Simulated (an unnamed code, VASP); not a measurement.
Al3Ni2: VASP beside the unnamed code

File POSCAR:

```
Al3Ni2
1.0
    4.0067213623      0.0000000000      0.0000000000
   -2.0033606812      3.4699224857      0.0000000000
    0.0000000000      0.0000000000      4.6184506801
Al Ni
3 2
Direct
    0.0000000000      0.0000000000      0.0000000000
    0.3333333333      0.6666666667      0.6484376367
    0.6666666667      0.3333333333      0.3515623633
    0.3333333333      0.6666666667      0.1462123372
    0.6666666667      0.3333333333      0.8537876628
```

Contents of INCAR.step1:

```
SYSTEM = Al3Ni2
ALGO = Normal ; EDIFF = 1E-4
ENCUT = 520 ; GGA = PE
ISMEAR = 0 ; LASPH = .TRUE.
LCHARG = .FALSE. ; LREAL = .FALSE.
LWAVE = .TRUE. ; NBANDS = 22
NELM = 100 ; PREC = Accurate
SIGMA = 0.15
```

INCAR.step2

```
SYSTEM = Al3Ni2
ALGO = Normal ; EDIFF = 1E-7
ENCUT = 520 ; ISIF = 2
ISMEAR = 0 ; ISTART = 1
LASPH = .TRUE. ; LCHARG = .FALSE.
LMIXTAU = .TRUE. ; LREAL = .FALSE.
LWAVE = .FALSE. ; METAGGA = R2SCAN
NBANDS = 22 ; NELM = 100
PREC = Accurate ; SIGMA = 0.15
```

File KPOINTS:

```
k-points
0
G
  12 12 10
  0 0 0
```

Input for the unnamed code:

```yaml
crystal:
  lattice:
    - [4.0067213623, 0.0, 0.0]
    - [-2.0033606812, 3.4699224857, 0.0]
    - [0.0, 0.0, 4.6184506801]
  atoms:
    - { symbol: Al, position: [0.0, 0.0, 0.0] }
    - { symbol: Al, position: [0.3333333333, 0.6666666667, 0.6484376367] }
    - { symbol: Al, position: [0.6666666667, 0.3333333333, 0.3515623633] }
    - { symbol: Ni, position: [0.3333333333, 0.6666666667, 0.1462123372] }
    - { symbol: Ni, position: [0.6666666667, 0.3333333333, 0.8537876628] }
basis:
  ecutwfc: 500
kpoints:
  mp_grid: { grid: [12, 12, 10] }
hamiltonian:
  xc: r2scan
scf:
  occupations: { method: gaussian, width: 0.15 }
output:
  forces: true
  stress: true
  eigenvalues: true
  write_density: true
  write_potential: true
  elf: true
  volumetric_format: npy
```

Change from the starting cell: strain +0.000 along x and y, -0.050 along z, atoms carried along.

Alike in both runs: task single point; functional r2SCAN; k mesh 12 × 12 × 10; occupations gaussian, width 0.15 eV; no spin polarisation.

```csv
,VASP,unnamed code
version,VASP 6.6.1,unnamed code
potentials or method,"VASP PAW PBE potentials, release 64 (Al, Ni)","scalar-relativistic, plane waves, PAW"
plane-wave cutoff (eV),520,500
valence electrons in the cell,29,45
```

|  | VASP | unnamed code | unnamed code less VASP |
| --- | --- | --- | --- |
| gap on the k mesh at the Fermi level (eV) | none | none | - |
| pressure (GPa) | 8.9 | 9.2 | +0.30 |
| traceless stress, the component that is largest in VASP (GPa) | 10.74 | 10.79 | +0.051 |
| rms of the force components (eV/Å) | 0.060 | 0.063 | +0.0031 |

VASP's potentials were made for PBE, not for r2SCAN. Atom by atom the forces differ by 0.010 eV/Å (rms over components). A gap of «none» marks a metal or a gap that the smearing closes. With one functional, cell and mesh, what is left measures potentials, basis and numerics. VASP's potentials hold 29 valence electrons a cell and the unnamed code's 45, so a difference there can come from the potentials and not from the codes.

Run times:

|  | VASP | unnamed code |
| --- | --- | --- |
| wall time | not given | 57 s |
| run on | 1 core | 2 threads |
| processor | virtual AMD Turin | AMD EPYC (Zen 3) |
| launch command | `mpirun -np 1 vasp_std > vasp.out` | `dft run input.yaml --threads 2 --pin off --max-ram 5120MiB --backend cpu --events-out ev --progress --plain --runs-dir out` |

Each time is that of a single run on a host shared with other jobs, which can slow it. A run may also have computed things that aren't shown. The unnamed code was a development build.
